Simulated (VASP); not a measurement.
# Co (P-3m1) in VASP: further runs

The runs below take Co through single point, with PBE.

Program: VASP 6.6.1. These are calculated values, not measurements. Logs are shortened: lines on timing, memory, paths and dates and some standing lists are left out, and cuts for length are marked.

### 1 The cell of the first run

The structure is trigonal, space group P-3m1 (No. 164). Conventional cell: a = 2.583 Å, b = 2.583 Å, c = 4.220 Å, α = 90.00°, β = 90.00°, γ = 120.00°. Within 3.3 Å of Co (site symmetry 3m) lie 12 Co at 2.52 to 2.65 Å.

### 2 Single point, PBE (volume scaled by 1.12)

INCAR

```
PREC = Accurate
ENCUT = 520
EDIFF = 1E-6
ISMEAR = -1
SIGMA = 0.08
LREAL = F
LASPH = T
NELM = 60
ALGO = Normal
ISIF = 2
LWAVE = F
LCHARG = T
GGA = PE
LELF = T
LVHAR = T
NBANDS = 16
```

KPOINTS

```
Automatic mesh
0
Gamma
  15 15 8
```

POSCAR

```
Co
1.0
    2.5831254873      0.0000000000      0.0000000000
   -1.2915627436      2.2370522931      0.0000000000
    0.0000000000      0.0000000000      4.2197213561
Co
2
Direct
    0.6666666667      0.3333333333      0.2598610000
    0.3333333333      0.6666666667      0.7401390000
```

Potentials or basis: VASP PAW PBE potentials, release 64 (Co).

Started as:

```bash
cat potpaw_PBE.64/Co/POTCAR > POTCAR
mpirun -np 1 vasp_std > vasp.out
```

OUTCAR:

```text
PREC = Accurate
   ENCUT = 520
   EDIFF = 1E-6
   ISMEAR = -1
   LREAL = F
   LASPH = T
   NELM = 60
   ISIF = 2
   GGA = PE

 ion  position               nearest neighbor table
   1  0.667  0.333  0.260-   2 2.52   2 2.52   2 2.52   2 2.65   2 2.65   2 2.65
   2  0.333  0.667  0.740-   1 2.52   1 2.52   1 2.52   1 2.65   1 2.65   1 2.65

  LATTYP: Found a hexagonal cell.
 ALAT       =     2.5831254873
 C/A-ratio  =     1.6335719565

  Lattice vectors:

 A1 = (   2.5831254873,   0.0000000000,   0.0000000000)
 A2 = (  -1.2915627436,   2.2370522931,   0.0000000000)
 A3 = (   0.0000000000,   0.0000000000,   4.2197213561)

Analysis of symmetry for initial positions (statically):
=====================================================================
 Subroutine PRICEL returns:
 Original cell was already a primitive cell.

 Routine SETGRP: Setting up the symmetry group for a
 hexagonal supercell.

 Subroutine GETGRP returns: Found 12 space group operations
 (whereof 12 operations were pure point group operations)
 out of a pool of 24 trial point group operations.

The static configuration has the point symmetry D_3d.

Analysis of symmetry for dynamics (positions and initial velocities):
=====================================================================
 Subroutine PRICEL returns:
 Original cell was already a primitive cell.

 Routine SETGRP: Setting up the symmetry group for a
 hexagonal supercell.

 Subroutine GETGRP returns: Found 12 space group operations
 (whereof 12 operations were pure point group operations)
 out of a pool of 24 trial point group operations.

The dynamic configuration has the point symmetry D_3d.

 Subroutine INISYM returns: Found 12 space group operations
 (whereof 12 operations are pure point group operations),
 and found     1 'primitive' translations

----------------------------------------------------------------------------------------

                                     Primitive cell

  volume of cell :      24.3840

  direct lattice vectors                    reciprocal lattice vectors
     2.583125487  0.000000000  0.000000000     0.387127921  0.223508409  0.000000000
    -1.291562744  2.237052293  0.000000000     0.000000000  0.447016819  0.000000000
     0.000000000  0.000000000  4.219721356     0.000000000  0.000000000  0.236982472

  length of vectors
     2.583125487  2.583125487  4.219721356     0.447016819  0.447016819  0.236982472

  position of ions in fractional coordinates (direct lattice)
     0.666666667  0.333333333  0.259861000
     0.333333333  0.666666667  0.740139000

  ion indices of the primitive-cell ions
   primitive index   ion index
                 1           1
                 2           2

----------------------------------------------------------------------------------------

 KPOINTS: Automatic mesh

Automatic generation of k-mesh.
 Grid dimensions read from file:
 generate k-points for:   15   15    8

 Generating k-lattice:

  Cartesian coordinates                     Fractional coordinates (reciprocal lattice)
     0.025808528  0.014900561  0.000000000     0.066666667  0.000000000  0.000000000
     0.000000000  0.029801121  0.000000000     0.000000000  0.066666667  0.000000000
     0.000000000  0.000000000  0.029622809     0.000000000  0.000000000  0.125000000

  Length of vectors
     0.029801121  0.029801121  0.029622809

  Shift w.r.t. Gamma in fractional coordinates (k-lattice)
     0.000000000  0.000000000  0.000000000

 Subroutine IBZKPT returns following result:
 ===========================================

 Found    192 irreducible k-points:

 Following reciprocal coordinates:
            Coordinates               Weight
  0.000000  0.000000  0.000000      1.000000
  0.066667  0.000000  0.000000      6.000000
  0.133333  0.000000  0.000000      6.000000
  0.200000  0.000000  0.000000      6.000000
  0.266667  0.000000  0.000000      6.000000
  0.333333  0.000000  0.000000      6.000000
[... 16 lines left out ...]
  0.333333  0.200000  0.000000     12.000000
  0.400000  0.200000  0.000000      6.000000
 [... further k-points ...]
   k-points           NKPTS =    192   k-points in BZ     NKDIM =    192   number of bands    NBANDS=     16
   number of dos      NEDOS =    301   number of ions     NIONS =      2
   total plane-waves  NPLWV =  12800
   dimension x,y,z NGX =    20 NGY =   20 NGZ =   32
   dimension x,y,z NGXF=    40 NGYF=   40 NGZF=   64
   ions per type =               2
   NGX,Y,Z   is equivalent  to a cutoff of  12.87, 12.87, 12.61 a.u.
   NGXF,Y,Z  is equivalent  to a cutoff of  25.74, 25.74, 25.21 a.u.
 SYSTEM =  unknown system
   PREC   = accura    normal or accurate (medium, high low for compatibility)
   ISTART =      0    job   : 0-new  1-cont  2-samecut
   ICHARG =      2    charge: 1-file 2-atom 10-const
   ISPIN  =      1    spin polarized calculation?
   LNONCOLLINEAR =      F non collinear calculations
   LSORBIT =      F    spin-orbit coupling
   LASPH  =      T    aspherical Exc in radial PAW
   ENCUT  =  520.0 eV  38.22 Ry    6.18 a.u.   4.80  4.80  7.85*2*pi/ulx,y,z
   NELM   =     60;   NELMIN=  2; NELMDL= -5     # of ELM steps
   EDIFF  = 0.1E-05   stopping-criterion for ELM
   LREAL  =      F    real-space projection
   EDIFFG = 0.1E-04   stopping-criterion for IOM
   NSW    =      0    number of steps for IOM
   IBRION =     -1    ionic relax: 0-MD 1-quasi-New 2-CG
   NFREE  =      0    steps in history (QN), initial steepest desc. (CG)
   ISIF   =      2    stress and relaxation
   ISYM   =      2    0-nonsym 1-usesym 2-fastsym
   POTIM  = 0.5000    time-step for ionic-motion
   TEBEG  =    0.0;   TEEND  =   0.0 temperature during run
   PSTRESS=    0.0 pullay stress
   NELECT =      18.0000    total number of electrons
   NUPDOWN=      -1.0000    fix difference up-down
   EMIN   =  10.00;   EMAX   =-10.00  energy-range for DOS
   EFERMI =   0.00;   METHOD = LEGACY
   ISMEAR =    -1;   SIGMA  =   0.08  broadening in eV -4-tet -1-fermi 0-gaus
   EFERMI_NEDOS =   21; number of points for ismear=-14 and -15
   IALGO  =     38    algorithm
   IMIX   =      4    mixing-type and parameters
     AMIX     =   0.40;   BMIX     =  1.00
     AMIX_MAG =   1.60;   BMIX_MAG =  1.00
  volume/ion in A,a.u.               =      12.19        82.28
  Fermi-wavevector in a.u.,A,eV,Ry     =   1.479553  2.795950 29.784202  2.189077
  Thomas-Fermi vector in A             =   2.593697
   LORBIT       =      0    0 simple, 1 ext, 2 COOP (PROOUT), +10 PAW based schemes
   GGA     = PE    functional components
   LHFCALC =     F    Hartree Fock is set to
   AEXX    =    0.0000 exact exchange contribution
   IVDW    =     0    specifies the selected vdW correction
   LEPSILON=     F    determine dielectric tensor
   LRPA    =     F    only Hartree local field effects (RPA)
 non-spin polarized calculation
  energy-cutoff  :      520.00
  volume of cell :       24.38
 maximum number of plane-waves:       669
   NGX =  9   NGY =  9   NGZ = 15

 number of electron      18.0000010 magnetization

 Free energy of the ion-electron system (eV)
  ---------------------------------------------------
  ext. energy  EPLUGINS =         0.00000000
  ---------------------------------------------------
  free energy    TOTEN  =       -13.30234109 eV

  energy without entropy =      -13.15647969  energy(sigma->0) =      -13.22941039

 E-fermi :   8.5037     XC(G=0): -12.7433

 val. band max:        8.4994368612   @ k =   0.2000   0.1333   0.3750
 cond. band min:       8.5054431422   @ k =   0.3333   0.3333   0.1250
 fundamental gap:      0.0060062809
 Fermi energy:         8.5036720080

 k-point     1 :       0.0000    0.0000    0.0000
  band No.  band energies     occupation
      1       0.4392      2.00000
      2       4.5138      2.00000
      3       6.9601      2.00000
      4       7.0297      2.00000
      5       7.0297      2.00000
      6       7.2756      2.00000
[... 8 lines left out ...]
     15      31.5324      0.00000
     16      31.5324      0.00000

 k-point     2 :       0.0667    0.0000    0.0000
  band No.  band energies     occupation
      1       0.5833      2.00000
      2       4.6055      2.00000
      3       6.8401      2.00000
      4       7.0940      2.00000
      5       7.1273      2.00000
      6       7.2397      2.00000
[... 8 lines left out ...]
     15      30.0463      0.00000
     16      30.0689      0.00000

 k-point     3 :       0.1333    0.0000    0.0000
  band No.  band energies     occupation
      1       1.0079      2.00000
      2       4.8552      2.00000
      3       6.6425      2.00000
      4       6.9967      2.00000
      5       7.1357      2.00000
      6       7.2775      2.00000
[... 8 lines left out ...]
     15      28.2437      0.00000
     16      29.3051      0.00000

 k-point     4 :       0.2000    0.0000    0.0000
  band No.  band energies     occupation
      1       1.6870      2.00000
      2       5.1713      2.00000
      3       6.3579      2.00000
      4       6.5327      2.00000
      5       7.0114      2.00000
      6       7.3328      2.00000
[... 8 lines left out ...]
     15      26.5762      0.00000
     16      28.5620      0.00000

 k-point     5 :       0.2667    0.0000    0.0000
  band No.  band energies     occupation
      1       2.5637      2.00000
      2       5.3700      2.00000
      3       5.9544      2.00000
      4       6.3852      2.00000
      5       6.9615      2.00000
      6       7.1985      2.00000
[... 8 lines left out ...]
     15      25.1258      0.00000
     16      26.8319      0.00000

 k-point     6 :       0.3333    0.0000    0.0000
  band No.  band energies     occupation
      1       3.5181      2.00000
      2       5.3352      2.00000
      3       5.6333      2.00000
      4       6.4020      2.00000
      5       7.0610      2.00000
      6       7.0713      2.00000
[... 8 lines left out ...]
     15      23.9457      0.00000
     16      24.5163      0.00000
[... 267 lines left out ...]
 k-point    21 :       0.2000    0.2000    0.0000
  band No.  band energies     occupation
      1       3.7937      2.00000
      2       5.6728      2.00000
      3       5.7315      2.00000
      4       5.9433      2.00000
      5       6.8012      2.00000
      6       7.1203      2.00000
[... 8 lines left out ...]
     15      19.1973      0.00000
     16      26.1875      0.00000

 k-point    22 :       0.2667    0.2000    0.0000
  band No.  band energies     occupation
      1       4.6216      2.00000
      2       5.5270      2.00000
      3       5.6645      2.00000
      4       5.9556      2.00000
      5       6.7374      2.00000
      6       7.1573      2.00000
[... 8 lines left out ...]
     15      18.4309      0.00000
     16      24.1257      0.00000

 k-point    23 :       0.3333    0.2000    0.0000
  band No.  band energies     occupation
      1       5.1572      2.00000
      2       5.4339      2.00000
      3       5.5440      2.00000
      4       6.1149      2.00000
      5       6.7377      2.00000
      6       7.0035      2.00000
[... 8 lines left out ...]
     15      18.5253      0.00000
     16      22.1552      0.00000

 k-point    24 :       0.4000    0.2000    0.0000
  band No.  band energies     occupation
      1       5.3191      2.00000
      2       5.3880      2.00000
      3       5.5010      2.00000
      4       6.2219      2.00000
      5       6.7666      2.00000
      6       6.9193      2.00000
[... 8 lines left out ...]
     15      19.2130      0.00000
     16      20.9487      0.00000

 [... further k-points ...]
[... 5 lines left out ...]
  --------------------------------------------------------------------------------------
  -------------------------------------------------------------------------------------
  Total       -4.0082658     -4.0082658     -4.3566981     -0.0000000      0.0000000      0.0000000
  in kB     -263.3671990   -263.3671990   -286.2612947     -0.0000000      0.0000000      0.0000000
  external PRESSURE =    -270.9985642 kB  Pullay stress =       0.0000000 kB

 VOLUME and BASIS-vectors are now :
 -----------------------------------------------------------------------------
  energy-cutoff  :      520.00
  volume of cell :       24.38
      direct lattice vectors                 reciprocal lattice vectors
     2.583125487  0.000000000  0.000000000     0.387127921  0.223508409  0.000000000
    -1.291562744  2.237052293  0.000000000     0.000000000  0.447016819  0.000000000
     0.000000000  0.000000000  4.219721356     0.000000000  0.000000000  0.236982472

 POSITION                                       TOTAL-FORCE (eV/Angst)
 -----------------------------------------------------------------------------------
      1.29156      0.74568      1.09654         0.000000      0.000000     -0.276015
     -0.00000      1.49137      3.12318        -0.000000     -0.000000      0.276015
 -----------------------------------------------------------------------------------
    total drift:                               -0.000000      0.000000      0.000000

  FREE ENERGIE OF THE ION-ELECTRON SYSTEM (eV)
  ---------------------------------------------------
  free  energy   TOTEN  =       -13.3023410867 eV

  energy  without entropy=      -13.1564796864  energy(sigma->0) =      -13.22941039
```

It took 33 s on 1 thread of Intel Xeon 6975P-C (Granite Rapids), shared host; peak memory 0.18 GiB.

What came out:

| Property | Result |
| --- | --- |
| Free energy | -13.3023 eV |
| Pressure | -27.1 GPa |
| Largest force | 0.276 eV/Å |
| Band gap on the k mesh | zero (band 9 reaches 8.78 eV, above the bottom of band 10 at 7.62 eV) |

Forces on the atoms (eV/Å):
```
Co   0.000  0.000 -0.276
Co   0.000  0.000  0.276
```

Stress tensor (GPa, compression positive):
```
-26.34   0.00   0.00
  0.00 -26.34   0.00
  0.00   0.00 -28.63
```

Caveat: the run has no spin polarisation. Spin polarisation is off, so any magnetic state and its effect on volume and gap are missing.

### 3 Single point, PBE (volume scaled by 1.2)

INCAR

```
ALGO = Normal
EDIFF = 1E-6
ENCUT = 520
GGA = PE
ISIF = 2
ISMEAR = -1
LASPH = T
LCHARG = F
LREAL = F
LWAVE = F
NBANDS = 16
NELM = 60
PREC = Accurate
SIGMA = 0.08
```

KPOINTS

```
k-points
0
Gamma
  15 15 8
```

POSCAR

```
Co
1.0
    2.6432195978      0.0000000000      0.0000000000
   -1.3216097989      2.2890953195      0.0000000000
    0.0000000000      0.0000000000      4.3178894099
Co
2
Direct
    0.6666666667      0.3333333333      0.2598610000
    0.3333333333      0.6666666667      0.7401390000
```

Potentials or basis: VASP PAW PBE potentials, release 64 (Co).

Started as:

```bash
cat potpaw_PBE.64/Co/POTCAR > POTCAR
mpirun -np 1 vasp_std > vasp.out
```

Run time: 39 s. Hardware: 1 thread of Intel Xeon 6975P-C (Granite Rapids), shared host; peak memory 0.19 GiB.

It converged, with:

| Quantity | Value |
| --- | --- |
| Free energy | -12.9742 eV |
| Pressure | -32.6 GPa |
| Largest force | 0.138 eV/Å |
| Band gap on the k mesh | zero (band 9 reaches 7.88 eV, above the bottom of band 10 at 6.83 eV) |

Forces on the atoms (eV/Å):
```
Co   0.000  0.000 -0.138
Co   0.000  0.000  0.138
```

Stress tensor (GPa, compression positive):
```
-31.97   0.00   0.00
  0.00 -31.97   0.00
  0.00   0.00 -33.94
```

Levels at points of the mesh, in eV from the Fermi level:
```csv
k point,band 6,band 7,band 8,band 9,band 10,band 11,band 12,band 13
"(0.00, 0.00, 0.00)",-1.11,-1.11,-0.74,-0.74,0.09,0.09,0.17,5.39
"(0.00, 0.00, 0.50)",-1.38,-1.37,-1.37,-0.22,-0.22,-0.10,-0.10,12.67
```

Caveat: the run has no spin polarisation. Spin polarisation is off, so any magnetic state and its effect on volume and gap are missing.

### 4 Single point, PBE, collinear spin, ferromagnetic start (volume scaled by 0.7)

INCAR

```
  PREC = Accurate
  ENCUT = 520
  EDIFF = 1E-6
  ISMEAR = -1
  SIGMA = 0.08
  LREAL = False
  LASPH = True
  NELM = 150
  ALGO = Normal
  ISIF = 2
  LWAVE = False
  LCHARG = True
  ISPIN = 2
  MAGMOM = 2 2
  LORBIT = 11
  LMAXMIX = 4
  GGA = PE
  LELF = True
  LVHAR = True
  NBANDS = 20
```

KPOINTS

```
Automatic mesh
0
Gamma
  15 15 8
```

POSCAR

```
Co
1.0
    2.2085412252      0.0000000000      0.0000000000
   -1.1042706126      1.9126528064      0.0000000000
    0.0000000000      0.0000000000      3.6078110103
Co
2
Direct
    0.6666666667      0.3333333333      0.2598610000
    0.3333333333      0.6666666667      0.7401390000
```

Started as:

```bash
cat potpaw_PBE.64/Co/POTCAR > POTCAR
mpirun -np 1 vasp_std > vasp.out
```

Run time: 54 s. Hardware: 1 thread of Intel Xeon 6975P-C (Granite Rapids), shared host; peak memory 0.19 GiB.

Results (log left out):

| Property | Result |
| --- | --- |
| Free energy | -11.6658 eV |
| Pressure | 159.2 GPa |
| Largest force | 2.304 eV/Å |
| Net moment | 0.93 μB per cell |
| Site moments | Co +0.45 μB |

Forces in eV/Å, atoms in the order of the input:
```
Co   0.000  0.000 -2.304
Co   0.000  0.000  2.304
```

Stress tensor (GPa, compression positive):
```
161.33   0.00   0.00
  0.00 161.33   0.00
  0.00   0.00 154.95
```

Levels at points of the mesh, in eV from the Fermi level:
Spin up:
| k point | band 7 | band 8 | band 9 | band 10 | band 11 | band 12 | band 13 | band 14 |
| --- | --- | --- | --- | --- | --- | --- | --- | --- |
| (0.00, 0.00, 0.00) | -2.70 | -1.92 | -1.92 | -0.44 | -0.09 | -0.09 | 9.97 | 24.70 |
| (0.00, 0.00, 0.50) | -3.29 | -3.29 | -0.75 | -0.75 | -0.47 | -0.47 | 18.34 | 19.95 |
Spin down:
```
           k point  band 5  band 6  band 7  band 8  band 9  band 10  band 11  band 12
(0.00, 0.00, 0.00)   -2.77   -2.23   -2.23   -1.38   -1.38    -0.41     0.50     0.50
(0.00, 0.00, 0.50)   -2.87   -2.87   -2.83   -2.83   -0.18    -0.18     0.10     0.10
```

Caveat: forces of over 1 eV/Å act on the atoms, so gaps and moduli don't describe the material at rest.

### 5 Overview

```tsv
spin	cell	gap on the mesh (eV)	pressure (GPa)	largest force (eV/Å)
off	a = 2.583, b = 2.583, c = 4.220 Å, angles 90.0, 90.0, 120.0°, 2 atoms	none	-27.1	0.28
off	a = 2.643, b = 2.643, c = 4.318 Å, angles 90.0, 90.0, 120.0°, 2 atoms	none	-32.6	0.14
collinear, ferromagnetic start	a = 2.209, b = 2.209, c = 3.608 Å, angles 90.0, 90.0, 120.0°, 2 atoms	none	159.2	2.30
```

Alike in all rows: task single point; level PBE; potentials or basis VASP PAW PBE potentials, release 64 (Co); k mesh 15 × 15 × 8; cutoff (eV) 520; smearing fermi-dirac 0.08 eV.

Caveats: forces of over 1 eV/Å act on the atoms, so gaps and moduli don't describe the material at rest (some runs).

Total energies depend on the potentials used, so only differences within one code and one set of settings carry meaning.
